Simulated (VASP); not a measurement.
Set up this calculation in VASP 6.6.1, as the native input.

| Quantity | Value |
| --- | --- |
| Task | single point |
| Functional | PBEsol |
| Potentials or basis | VASP PAW PBE potentials, release 64 (Ta_pv, O) |
| Cutoff | 520 eV |
| k mesh | 1 × 1 × 1 |
| Occupations | fermi-dirac, width 0.01 eV |
| Spin | no spin polarisation |
| Dipole correction | no |
| Further INCAR settings | ALGO = Normal; EDIFF = 1e-06; NBANDS = 127 |

The structure of Ta8O21 (a cell with a defect) lies in POSCAR:

```
Ta8O21
1.0
    0.0000000000     11.9846651800      3.5696847700
    5.7020527300      0.0000000000      3.5696847700
    5.7020527300     11.9846651800      0.0000000000
Ta O
8 21
Direct
    0.1115278503      0.3877277185      0.7369816281
    0.5989800812      0.8593797840      0.2552863373
    0.3841316918      0.1138226416      0.7582315528
    0.8707276163      0.5938767779      0.2753919284
    0.2530202402      0.2347522418      0.3889271889
    0.7420953213      0.7220115500      0.9038431095
    0.2336974790      0.2553305760      0.1179702511
    0.7241354016      0.7455033307      0.6289280138
    0.2889716618      0.6970218437      0.5710523643
    0.8542640855      0.1261485351      0.0240977079
    0.1323556485      0.8480617344      0.9798394608
    0.6887721402      0.2934804188      0.4389266980
    0.4274327811      0.5477356790      0.1721918970
    0.9569685830      0.0219035655      0.6906447382
    0.0271866963      0.9518919129      0.3267868972
    0.5464693297      0.4302438046      0.8504616441
    0.4710027521      0.1361040766      0.3074256696
    0.8911269811      0.5220286125      0.8351885804
    0.0899971067      0.4560219749      0.1693994599
    0.5283135367      0.8955813805      0.7334519589
    0.2157372767      0.3355226038      0.5411865809
    0.6603338781      0.7346111439      0.1110023971
    0.3252963822      0.2201837163      0.9070317453
    0.7622774114      0.6496237297      0.4739942555
    0.2811407893      0.2875536840      0.7154738696
    0.6953385709      0.6985326869      0.3036078177
    0.1823894692      0.2232611955      0.3070476499
    0.7646950221      0.7797954176      0.7315343452
    0.4668779890      1.0696209887      0.2146621189
```

One way to write it, as run:

INCAR

```
SYSTEM = Ta8O21
PREC     = Accurate       ! precision mode
ENCUT    = 520            ! plane-wave cutoff, eV
EDIFF    = 1E-6           ! SCF threshold, eV
ISMEAR   = -1             ! smearing method
SIGMA    = 0.01           ! smearing width, eV
LREAL    = .False.        ! projectors in reciprocal space
LASPH    = .True.         ! aspherical terms in the spheres
NELM     = 120            ! most SCF steps
ALGO     = Normal         ! electronic algorithm
ISIF     = 2              ! what is computed and relaxed
LWAVE    = .False.        ! write WAVECAR
LCHARG   = .False.        ! write CHGCAR
GGA      = PS             ! functional
NBANDS   = 127            ! bands
GGA_COMPAT= .False.
```

KPOINTS

```
Automatic mesh
0
Gamma
  1 1 1
  0 0 0
```

Potentials or basis: VASP PAW PBE potentials, release 64 (Ta_pv, O).

The run is started by

```bash
$ cat potpaw_PBE.64/Ta_pv/POTCAR potpaw_PBE.64/O/POTCAR > POTCAR
$ mpirun -np 1 vasp_gam > vasp.out
```

Results of the run:

```json
{
  "Pressure": "3.8 GPa",
  "Largest force": "0.407 eV/Å"
}
```

Caveat: the k points lie up to 1.07 Å⁻¹ apart, too coarse for converged energies, forces and pressures; the PAW data sets were made with another functional, which shifts forces and pressure a little.

Wall time 2.5 min on 1 thread of Intel Xeon 8481C (shared host), peak memory 0.88 GiB.
